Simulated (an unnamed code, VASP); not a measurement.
**One calculation of Sc2GaAs3, two programs**

```xyz
6
Lattice="3.7787 0.0000 0.0000 0.0000 3.7787 0.0000 0.0000 0.0000 10.1393" Properties=species:S:1:pos:R:3 pbc="T T T"
Sc    0.0000    0.0000    9.3750
Sc    1.8893    1.8893    6.5798
Ga    1.8893    1.8893    1.7197
As    0.0000    0.0000    6.4359
As    0.0000    0.0000    2.1284
As    1.8893    1.8893    9.2487
```

Change from the starting cell: species swapped into the MnAl2Cr3 type (P4mm, No. 99).

Alike in both runs: functional PBE; k mesh 8 × 8 × 4; occupations gaussian, width 0.1 eV; no spin polarisation.

The unnamed code relaxed the structure, and its values are those at the end. VASP's run is a single point on that final structure, the one shown.

```csv
,VASP,unnamed code
version,VASP 6.6.1,unnamed code
potentials or method,"VASP PAW PBE potentials, release 64 (Sc_sv, Ga_d, As)","scalar-relativistic, plane waves, PAW"
plane-wave cutoff (eV),520,420
valence electrons in the cell,50,80
```

|  | VASP | unnamed code | unnamed code less VASP |
| --- | --- | --- | --- |
| gap on the k mesh at the Fermi level (eV) | none | none | - |
| pressure (GPa) | 0.2 | 0.0 | -0.20 |
| rms of the force components (eV/Å) | 0.006 | 0.000 | -0.0054 |

A gap of «none» marks a metal or a gap that the smearing closes. VASP's potentials hold 50 valence electrons a cell and the unnamed code's 80, so a difference there can come from the potentials and not from the codes.

Time and hardware:

|  | unnamed code | VASP |
| --- | --- | --- |
| wall time | 100 s | not given |
| run on | 1 thread | 1 core |
| processor | Intel Xeon Platinum 8375C (Ice Lake) | Intel Xeon Platinum 8259CL (Skylake/Cascade Lake) |
| launch command | `dft run input.yaml --threads 1 --pin off --max-ram 2560MiB --backend cpu --events-out ev --progress --plain --runs-dir out` | `mpirun -np 1 vasp_std > vasp.out` |

Each run was timed once on a shared host, so it is rough. The unnamed code's time covers its whole relaxation, of 2 steps. The unnamed code was a development build. These times show the scale of the cost.
